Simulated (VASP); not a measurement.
# Zr3S2 (P1) in VASP: relaxation of cell and atoms with PBE

Aim: the relaxation of cell and atoms of Zr3S2 with PBE.

Everything below comes from runs of VASP 6.6.1. Logs are shortened: lines on timing, memory, paths and dates and some standing lists are left out, and cuts for length are marked.

## (1) The cell of the first run

The typed cell holds 5 atoms: a = 5.118 Å, b = 5.164 Å, c = 5.542 Å, α = 114.27°, β = 85.02°, γ = 112.22°.

The cell was generated, and may not be a known phase.

## (2) Relaxation of cell and atoms, PBE

INCAR reads:

```
SYSTEM = Zr3S2
  PREC = Accurate
  ENCUT = 520
  EDIFF = 1E-7
  ISMEAR = 0
  SIGMA = 0.1
  LREAL = .FALSE.
  LASPH = .TRUE.
  NELM = 120
  ALGO = Normal
  ISIF = 3
  LWAVE = .FALSE.
  LCHARG = .FALSE.
  GGA = PE
  IBRION = 2
  NSW = 90
  EDIFFG = -0.04
  GGA_COMPAT = .FALSE.
  NELMIN = 4
  KPAR = 8
```

KPOINTS reads:

```
regular mesh
0
G
  4 4 4
  0 0 0
```

POSCAR reads:

```
Zr3S2
1.0
    5.1180570698      0.0000000000      0.0000000000
   -1.9525472523      4.7804000726      0.0000000000
    0.4810000580     -2.2639822320      5.0360943426
Zr S
3 2
Direct
    0.7933704441      0.0612890082      0.3399853148
    0.4654173090      0.7899537366      0.9947763643
    0.8191574179      0.2110689551      0.7219676471
    0.1173475238      0.6974864245      0.8008117215
    0.6664031169      0.6275504201      0.2487249012
```

Potentials or basis: VASP PAW PBE potentials, release 64 (Zr_sv, S).

Started as:

```
cat potpaw_PBE.64/Zr_sv/POTCAR potpaw_PBE.64/S/POTCAR > POTCAR
mpirun -np 8 vasp_std > vasp.out
```

OUTCAR:

```text
SYSTEM = Zr3S2
   PREC = Accurate
   ENCUT = 520
   EDIFF = 1E-7
   ISMEAR = 0
   LREAL = .FALSE.
   LASPH = .TRUE.
   NELM = 120
   ISIF = 3
   GGA = PE
   IBRION = 2
   NSW = 90
   EDIFFG = -0.04
   NELMIN = 4

 ion  position               nearest neighbor table
   1  0.793  0.061  0.340-   5 1.93   3 1.93   2 2.24   4 3.13   3 3.79
   2  0.465  0.790  0.995-   4 1.96   1 2.24   5 2.37   3 3.09   3 3.44   3 3.80
   3  0.819  0.211  0.722-   1 1.93   4 2.27   5 2.94   5 3.08   2 3.09   2 3.44   1 3.79   2 3.80

   4  0.117  0.697  0.801-   2 1.96   3 2.27   1 3.13
   5  0.666  0.628  0.249-   1 1.93   2 2.37   3 2.94   3 3.08

 -----------------------------------------------------------------------------
|                                                                             |
|           W    W    AA    RRRRR   N    N  II  N    N   GGGG   !!!           |
|           W    W   A  A   R    R  NN   N  II  NN   N  G    G  !!!           |
|           W    W  A    A  R    R  N N  N  II  N N  N  G       !!!           |
|           W WW W  AAAAAA  RRRRR   N  N N  II  N  N N  G  GGG   !            |
|           WW  WW  A    A  R   R   N   NN  II  N   NN  G    G                |
|           W    W  A    A  R    R  N    N  II  N    N   GGGG   !!!           |
|                                                                             |
|     The distance between some ions is very small. Please check the          |
|     nearest-neighbor list in the OUTCAR file.                               |
|     I HOPE YOU KNOW WHAT YOU ARE DOING!                                     |
|                                                                             |
 -----------------------------------------------------------------------------

  LATTYP: Found a triclinic cell.
 ALAT       =     5.5424924745
 B/A-ratio  =     2.8050021008
 C/A-ratio  =     1.2102101646
 COS(alpha) =     0.0057785568
 COS(beta)  =     0.5761426742
 COS(gamma) =     0.7923730241

  Lattice vectors:

 A1 = (  -0.4810000580,   2.2639822320,  -5.0360943426)
 A2 = (   7.3215667713,   9.3083645366, -10.0721886852)
 A3 = (  -3.6465098755,  -2.5164178406,  -5.0360943426)

Analysis of symmetry for initial positions (statically):
=====================================================================
 Subroutine PRICEL returns:
 Original cell was already a primitive cell.

 Routine SETGRP: Setting up the symmetry group for a
 triclinic supercell.

 Subroutine GETGRP returns: Found  1 space group operations
 (whereof  1 operations were pure point group operations)
 out of a pool of  2 trial point group operations.

The static configuration has the point symmetry C_1 .

Analysis of symmetry for dynamics (positions and initial velocities):
[... 119 lines left out ...]
   EDIFFG = -.4E-01   stopping-criterion for IOM
   NSW    =     90    number of steps for IOM
   IBRION =      2    ionic relax: 0-MD 1-quasi-New 2-CG
   NFREE  =      1    steps in history (QN), initial steepest desc. (CG)
   ISIF   =      3    stress and relaxation
   ISYM   =      2    0-nonsym 1-usesym 2-fastsym
   POTIM  = 0.5000    time-step for ionic-motion
   TEBEG  =    0.0;   TEEND  =   0.0 temperature during run
   PSTRESS=    0.0 pullay stress
   NELECT =      48.0000    total number of electrons
   NUPDOWN=      -1.0000    fix difference up-down
   EMIN   =  10.00;   EMAX   =-10.00  energy-range for DOS
   EFERMI =   0.00;   METHOD = LEGACY
   ISMEAR =     0;   SIGMA  =   0.10  broadening in eV -4-tet -1-fermi 0-gaus
   EFERMI_NEDOS =   21; number of points for ismear=-14 and -15
   IALGO  =     38    algorithm
   IMIX   =      4    mixing-type and parameters
     AMIX     =   0.40;   BMIX     =  1.00
     AMIX_MAG =   1.60;   BMIX_MAG =  1.00
  volume/ion in A,a.u.               =      24.64       166.30
  Fermi-wavevector in a.u.,A,eV,Ry     =   1.195641  2.259434 19.450312  1.429558
  Thomas-Fermi vector in A             =   2.331601
   LORBIT       =      0    0 simple, 1 ext, 2 COOP (PROOUT), +10 PAW based schemes
   GGA     = PE    functional components
   LHFCALC =     F    Hartree Fock is set to
   AEXX    =    0.0000 exact exchange contribution
   IVDW    =     0    specifies the selected vdW correction
   LEPSILON=     F    determine dielectric tensor
   LRPA    =     F    only Hartree local field effects (RPA)
 conjugate gradient relaxation of ions
 non-spin polarized calculation
 Gauss-broadening in eV      SIGMA  =   0.10
  energy-cutoff  :      520.00
  volume of cell :      123.21
 maximum number of plane-waves:      3333
 NGX is ok and might be reduce to    40

--------------------------------------- Ionic step        1  -------------------------------------------

 number of electron      48.0000001 magnetization

 Free energy of the ion-electron system (eV)
  ---------------------------------------------------
  ext. energy  EPLUGINS =         0.00000000
  ---------------------------------------------------
  free energy    TOTEN  =       -22.32936774 eV

  energy without entropy =      -22.30141496  energy(sigma->0) =      -22.31539135

------------------------ aborting loop because EDIFF is reached ----------------------------------------

  FORCE on cell =-STRESS in cart. coord.  units (eV):
  Direction    XX          YY          ZZ          XY          YZ          ZX
  --------------------------------------------------------------------------------------
  -------------------------------------------------------------------------------------
  Total       21.8988581     35.9387187     45.3922896      1.2983358      2.7113562     16.7383436
  in kB      284.7533389    467.3152418    590.2410976     16.8824082     35.2560727    217.6505832
  external PRESSURE =     447.4365595 kB  Pullay stress =       0.0000000 kB
[... 2358 lines left out ...]
     27      11.2029      0.00000
     28      11.5477      0.00000

 [... further k-points ...]

[... ionic steps 4 to 74 ...]

--------------------------------------- Ionic step       75  -------------------------------------------

 number of electron      48.0000000 magnetization

------------------------ aborting loop because EDIFF is reached ----------------------------------------
[... 73 lines left out ...]
--------------------------------------- Ionic step       77  -------------------------------------------

 number of electron      48.0000000 magnetization

 Free energy of the ion-electron system (eV)
  ---------------------------------------------------
  ext. energy  EPLUGINS =         0.00000000
  ---------------------------------------------------
  free energy    TOTEN  =       -39.74037939 eV

  energy without entropy =      -39.73378397  energy(sigma->0) =      -39.73708168

 E-fermi :   9.7744     XC(G=0): -11.1974

 val. band max:        9.7250672281   @ k =   0.5000   0.5000   0.0000
 cond. band min:       9.8247474602   @ k =   0.0000   0.0000   0.0000
 fundamental gap:      0.0996802320
 Fermi energy:         9.7743632337
[... 776 lines left out ...]
  FREE ENERGIE OF THE ION-ELECTRON SYSTEM (eV)
  ---------------------------------------------------
  free  energy   TOTEN  =       -39.7403793869 eV

  energy  without entropy=      -39.7337839723  energy(sigma->0) =      -39.73708168

 reached required accuracy - stopping structural energy minimisation
```

OSZICAR:

```text
N       E                     dE             d eps       ncg     rms          rms(c)
DAV:   1     0.522539706556E+03    0.52254E+03   -0.25254E+04  2032   0.164E+03
DAV:   2     0.180918590764E+02   -0.50445E+03   -0.49384E+03  2452   0.460E+02
[... 659 lines left out ...]
DAV:  12    -0.386667110527E+02   -0.61982E-08   -0.15154E-08  1416   0.830E-04
  47 F= -.38666711E+02 E0= -.38656934E+02  d E =-.970107E-01
       N       E                     dE             d eps       ncg     rms          rms(c)
DAV:   1    -0.387559961115E+02   -0.89285E-01   -0.87760E+00  2016   0.222E+01    0.167E+00
DAV:   2    -0.387390957532E+02    0.16900E-01   -0.29348E-01  2492   0.360E+00    0.798E-01
DAV:   3    -0.387255647633E+02    0.13531E-01   -0.40707E-02  2800   0.133E+00    0.284E-01
DAV:   4    -0.387252831055E+02    0.28166E-03   -0.66048E-03  2960   0.514E-01    0.141E-01
DAV:
```

Run time: 22 min. Hardware: 8 MPI ranks of AMD EPYC 7R13 (Zen 3), shared host; peak memory 0.35 GiB.

Results:

| Item | Value |
| --- | --- |
| Free energy | -39.7404 eV |
| Relaxed volume | 19.37 Å³/atom |
| Relaxed cell | a = 3.509 Å, b = 6.219 Å, c = 6.224 Å, α = 130.99°, β = 72.63°, γ = 107.35° |
| Space group after relaxing (to 0.1 Å) | C2/m (No. 12) |
| Energy gained by relaxing | 3482.2 meV/atom |
| Ionic steps | 77 |
| Pressure after relaxing | -0.1 GPa |
| Largest force after relaxing | 0.029 eV/Å |
| Band gap on the k mesh | zero (bands 24 and 25 overlap by 0.40 eV) |

Forces on the atoms (eV/Å):
```
Zr   0.022 -0.008  0.007
Zr   0.000  0.002 -0.009
Zr  -0.023 -0.014  0.011
S   -0.022  0.009 -0.013
S    0.023  0.011  0.004
```

Step by step:
| step | energy change (eV) | largest force (eV/Å) | pressure (GPa) | volume (Å³) |
| --- | --- | --- | --- | --- |
| 1 | 0.0000 | 20.9780 | 44.74 | 123.21 |
| 3 | -4.4308 | 2.8286 | -9.30 | 266.81 |
| 5 | -8.3963 | 1.9904 | -9.76 | 180.27 |
| 7 | -10.5859 | 1.9383 | -2.63 | 140.54 |
| 9 | -11.8991 | 2.8302 | 2.65 | 124.13 |
| 11 | -12.5688 | 4.0216 | 4.93 | 118.00 |
| 13 | -13.0060 | 3.6602 | 4.30 | 116.24 |
| 15 | -13.5379 | 0.9753 | -4.24 | 122.68 |
| 17 | -14.1770 | 0.9824 | -0.65 | 112.44 |
| 19 | -14.3353 | 1.0592 | 2.69 | 107.41 |
| 21 | -14.4804 | 0.8759 | 3.93 | 104.72 |
| 23 | -14.5073 | 0.8997 | 3.32 | 104.85 |
| 25 | -14.6074 | 0.6698 | -1.95 | 109.73 |
| 27 | -14.7822 | 0.5537 | -0.94 | 108.07 |
| 29 | -14.8468 | 0.6310 | 0.36 | 106.68 |
| 31 | -14.9977 | 1.0889 | -1.74 | 106.65 |
| 33 | -15.1546 | 1.5178 | -1.35 | 104.44 |
| 35 | -15.3616 | 2.1970 | 0.80 | 100.18 |
| 37 | -15.4746 | 1.8441 | 0.48 | 99.80 |
| 39 | -15.8307 | 0.8153 | -3.97 | 101.98 |
| 41 | -15.9408 | 0.9067 | -2.21 | 99.88 |
| 43 | -16.1279 | 0.8569 | 1.75 | 95.53 |
| 45 | -16.2403 | 0.9429 | 1.93 | 94.50 |
| 47 | -16.3373 | 0.5029 | -2.54 | 98.09 |
| 49 | -16.4835 | 0.6901 | 0.07 | 96.96 |
| 51 | -16.4933 | 0.7809 | 0.83 | 96.67 |
| 53 | -16.7493 | 1.0740 | 1.94 | 96.71 |
| 55 | -16.7655 | 1.2083 | 2.61 | 96.59 |
| 57 | -16.9031 | 0.6436 | -2.38 | 100.51 |
| 59 | -17.0530 | 0.7574 | 1.68 | 97.20 |
| 61 | -17.1721 | 0.7282 | -2.71 | 100.32 |
| 63 | -17.2333 | 0.5934 | -0.61 | 98.43 |
| 65 | -17.3106 | 0.4825 | 0.97 | 96.83 |
| 67 | -17.3565 | 0.2723 | -0.34 | 97.58 |
| 69 | -17.3959 | 0.2275 | 0.66 | 96.63 |
| 71 | -17.4033 | 0.1464 | 0.08 | 96.95 |
| 73 | -17.4066 | 0.1015 | -0.13 | 97.04 |
| 75 | -17.4101 | 0.0666 | 0.04 | 96.81 |
| 77 | -17.4110 | 0.0292 | -0.08 | 96.86 |

Final structure:
```
Zr S
1.0
     3.45979   -0.21160    0.54785
    -1.44173    6.03341   -0.44562
     0.87375   -3.63158    4.97804
Zr S
3 2
Direct
  0.99517 0.32727 0.37176
  0.37222 0.67791 0.02200
  0.74981 0.02771 0.67011
  0.06237 0.85362 0.84540
  0.68212 0.50083 0.19700
```

Levels at points of the mesh, in eV from the Fermi level:
```csv
k point,band 22,band 23,band 24,band 25,band 26,band 27
"(0.00, 0.00, 0.00)",-0.66,-0.40,-0.30,-0.20,0.05,0.06
"(0.50, 0.00, 0.00)",-1.66,-1.25,-0.38,0.17,1.60,1.61
"(0.00, 0.50, 0.00)",-1.26,-0.78,-0.57,0.33,0.54,1.62
"(0.50, 0.50, 0.00)",-0.98,-0.60,-0.05,0.90,1.00,1.60
"(0.00, 0.00, 0.50)",-1.25,-0.77,-0.57,0.33,0.54,1.62
"(0.50, 0.00, 0.50)",-0.98,-0.60,-0.05,0.90,1.01,1.60
"(0.00, 0.50, 0.50)",-1.83,-1.22,0.20,0.40,0.54,1.01
"(0.50, 0.50, 0.50)",-1.63,-0.71,-0.66,0.46,1.49,1.87
```

Caveat: the k points lie up to 0.47 Å⁻¹ apart in the final cell; the volume moved by over 15 % at a fixed basis, so the end points are rough.

The gap in the log of VASP goes by the Fermi energy; the results here count the filled bands.